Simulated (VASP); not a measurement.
A run of VASP 6.6.1 is set up as follows.

File POSCAR:

```
Ag
1.0
    0.0000000000      2.0398237129      2.0398237129
    2.0398237129      0.0000000000      2.0398237129
    2.0398237129      2.0398237129      0.0000000000
Ag
1
Direct
    0.0000000000      0.0000000000      0.0000000000
```

INCAR.step1

```
SYSTEM = Ag
PREC = Accurate ; ENCUT = 520
EDIFF = 1E-5 ; ISMEAR = -1
SIGMA = 0.1 ; LREAL = .FALSE.
LASPH = .TRUE. ; NELM = 60
ALGO = Normal ; ISIF = 2
LWAVE = .TRUE. ; NBANDS = 12
GGA = PE
```

File INCAR.step2:

```
SYSTEM = Ag
PREC = Accurate ; ENCUT = 520
EDIFF = 1E-6 ; ISMEAR = -1
SIGMA = 0.1 ; LREAL = .FALSE.
LASPH = .TRUE. ; NELM = 60
ALGO = Normal ; ISIF = 2
LWAVE = .FALSE. ; LCHARG = .TRUE.
GGA = PE ; LHFCALC = .TRUE.
HFSCREEN = 0.2079 ; PRECFOCK = Normal
LELF = .TRUE. ; LVHAR = .TRUE.
NBANDS = 12 ; ISTART = 1
```

KPOINTS

```
regular mesh
0
G
  6 6 6
  0 0 0
```

Potentials or basis: VASP PAW PBE potentials, release 64 (Ag).

Command:

```console
$ cat potpaw_PBE.64/Ag/POTCAR > POTCAR
$ cp INCAR.step1 INCAR
$ mpirun -np 1 vasp_std > vasp.out
$ cp INCAR.step2 INCAR
$ mpirun -np 1 vasp_std > vasp.out
```

Task: What does it give for the pressure?

Result: 5.3 GPa.

Task: Estimate the band gap on the k mesh.

Result: Zero (an odd number of electrons rules out a gap without spin polarisation).

Caveat: the k points lie up to 0.44 Å⁻¹ apart, too coarse for converged energies and pressures of a metal; the PAW data sets were made with another functional, which shifts forces and pressure a little.

Time and hardware: the HSE06 single point behind this took 9.5 min on one MPI rank of Intel Xeon 6975P-C (Granite Rapids). The host was shared with other jobs.
